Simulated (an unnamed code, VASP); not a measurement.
## Sb2Pt: VASP beside the unnamed code

```
CELL_PARAMETERS angstrom
0.00000 3.32229 3.32229
3.32229 0.00000 3.32229
3.32229 3.32229 0.00000
ATOMIC_POSITIONS crystal
Sb 0.25000 0.25000 0.25000
Sb 0.75000 0.75000 0.75000
Pt 0.00000 0.00000 0.00000
```

Change from the starting cell: species swapped into the Mg2Si type (Fm-3m, No. 225).

Alike in both runs: functional PBE; k mesh 5 × 5 × 5; occupations gaussian, width 0.2 eV; no spin polarisation.

The unnamed code relaxed the structure, and its values are those at the end. VASP's run is a single point on that final structure, the one shown.

```csv
,VASP,unnamed code
version,VASP 6.6.1,unnamed code
potentials or method,"VASP PAW PBE potentials, release 64 (Sb, Pt)","scalar-relativistic, plane waves, PAW"
plane-wave cutoff (eV),520,420
valence electrons in the cell,20,48
```

|  | VASP | unnamed code | unnamed code less VASP |
| --- | --- | --- | --- |
| gap on the k mesh at the Fermi level (eV) | none | none | - |
| pressure (GPa) | -0.3 | -0.1 | +0.25 |

A gap of «none» marks a metal or a gap that the smearing closes. VASP's potentials hold 20 valence electrons a cell and the unnamed code's 48, so a difference there can come from the potentials and not from the codes.

Neither program's run includes spin-orbit coupling.

Time and hardware:

|  | VASP | unnamed code |
| --- | --- | --- |
| wall time | not given | 9.1 s |
| run on | 1 core | 1 thread |
| processor | Intel Xeon 6975P-C (Granite Rapids) | Arm Neoverse V2 |
| launch command | `mpirun -np 1 vasp_std > vasp.out` | `dft run input.yaml --threads 1 --pin off --max-ram 2560MiB --backend cpu --events-out ev --progress --plain --runs-dir out` |

Each run was timed once on a shared host, so it is rough. The unnamed code's time covers its whole relaxation, of 5 steps. The unnamed code was a development build. These times show the scale of the cost.
